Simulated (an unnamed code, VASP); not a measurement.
# One calculation of KYZnC6N6, two programs

Contents of INCAR:

```
  PREC = Accurate
  ENCUT = 600
  EDIFF = 1E-7
  ISMEAR = 0
  SIGMA = 0.02
  LREAL = Auto
  LASPH = True
  NELM = 100
  ALGO = Normal
  ISIF = 3
  LWAVE = False
  LCHARG = False
  GGA = PE
  IBRION = 2
  NSW = 100
  EDIFFG = -0.01
```

Contents of KPOINTS:

```
Automatic mesh
0
Gamma
  4 4 4
```

Contents of POSCAR:

```
KYZnC6N6
1.0
    0.0000000000      5.7459445765      5.7459445765
    5.7459445765      0.0000000000      5.7459445765
    5.7459445765      5.7459445765      0.0000000000
K Y Zn C N
1 1 1 6 6
Direct
    0.2500000000      0.2500000000      0.2500000000
    0.5000000000      0.5000000000      0.5000000000
    0.0000000000      0.0000000000      0.0000000000
    0.8067043013      0.1932956987      0.1932956987
    0.8067043013      0.1932956987      0.8067043013
    0.8067043013      0.8067043013      0.1932956987
    0.1932956987      0.8067043013      0.8067043013
    0.1932956987      0.8067043013      0.1932956987
    0.1932956987      0.1932956987      0.8067043013
    0.7047077846      0.2952922154      0.2952922154
    0.7047077846      0.2952922154      0.7047077846
    0.7047077846      0.7047077846      0.2952922154
    0.2952922154      0.7047077846      0.7047077846
    0.2952922154      0.7047077846      0.2952922154
    0.2952922154      0.2952922154      0.7047077846
```

Input for the unnamed code:

```yaml
crystal:
  lattice:
    - [0.0, 5.7459445765, 5.7459445765]
    - [5.7459445765, 0.0, 5.7459445765]
    - [5.7459445765, 5.7459445765, 0.0]
  atoms:
    - { symbol: K, position: [0.25, 0.25, 0.25] }
    - { symbol: "Y", position: [0.5, 0.5, 0.5] }
    - { symbol: Zn, position: [0.0, 0.0, 0.0] }
    - { symbol: C, position: [0.8067043013, 0.1932956987, 0.1932956987] }
    - { symbol: C, position: [0.8067043013, 0.1932956987, 0.8067043013] }
    - { symbol: C, position: [0.8067043013, 0.8067043013, 0.1932956987] }
    - { symbol: C, position: [0.1932956987, 0.8067043013, 0.8067043013] }
    - { symbol: C, position: [0.1932956987, 0.8067043013, 0.1932956987] }
    - { symbol: C, position: [0.1932956987, 0.1932956987, 0.8067043013] }
    - { symbol: "N", position: [0.7047077846, 0.2952922154, 0.2952922154] }
    - { symbol: "N", position: [0.7047077846, 0.2952922154, 0.7047077846] }
    - { symbol: "N", position: [0.7047077846, 0.7047077846, 0.2952922154] }
    - { symbol: "N", position: [0.2952922154, 0.7047077846, 0.7047077846] }
    - { symbol: "N", position: [0.2952922154, 0.7047077846, 0.2952922154] }
    - { symbol: "N", position: [0.2952922154, 0.2952922154, 0.7047077846] }
basis:
  ecutwfc: 420
kpoints:
  mp_grid: { grid: [4, 4, 4] }
hamiltonian:
  xc: pbe
scf:
  occupations: { method: gaussian, width: 0.02 }
output:
  forces: true
  stress: true
  eigenvalues: true
relax:
  adjacent_minimum: "off"
  f_tol: 0.01
  max_steps: 80
  cell: { stress_tol: 0.05 }
```

Alike in both runs: task relaxation of cell and atoms; functional PBE; k mesh 4 × 4 × 4; occupations gaussian, width 0.02 eV; no spin polarisation.

|  | VASP | unnamed code |
| --- | --- | --- |
| version | VASP 6.6.1 | unnamed code |
| potentials or method | VASP PAW PBE potentials, release 64 (K_sv, Y_sv, Zn, C, N) | scalar-relativistic, plane waves, PAW |
| plane-wave cutoff (eV) | 600 | 420 |
| valence electrons in the cell | 86 | 86 |

```csv
,VASP,unnamed code,unnamed code less VASP
"gap on the k mesh at the Fermi level, each at its own relaxed structure (eV)",3.31,3.34,+0.032
relaxed volume (Å³/atom),25.37,25.44,+0.075
relaxed length of the cell vector where the two differ most in proportion (Å),8.134,8.142,+0.0080
```

Noted on VASP's run: the standard files for N, O and F lose accuracy on very short bonds.

Run times:

- unnamed code: 46 s of wall time on 1 thread of an Intel Xeon Platinum 8488C (Sapphire Rapids), started by `dft run input.yaml --threads 1 --pin off --max-ram 2560MiB --backend cpu --events-out ev --progress --plain --runs-dir out`.

Each time is that of a single run on a host shared with other jobs, which can slow it. The unnamed code's time covers its whole relaxation, of 4 steps. The unnamed code was a development build. These times show the scale of the cost.
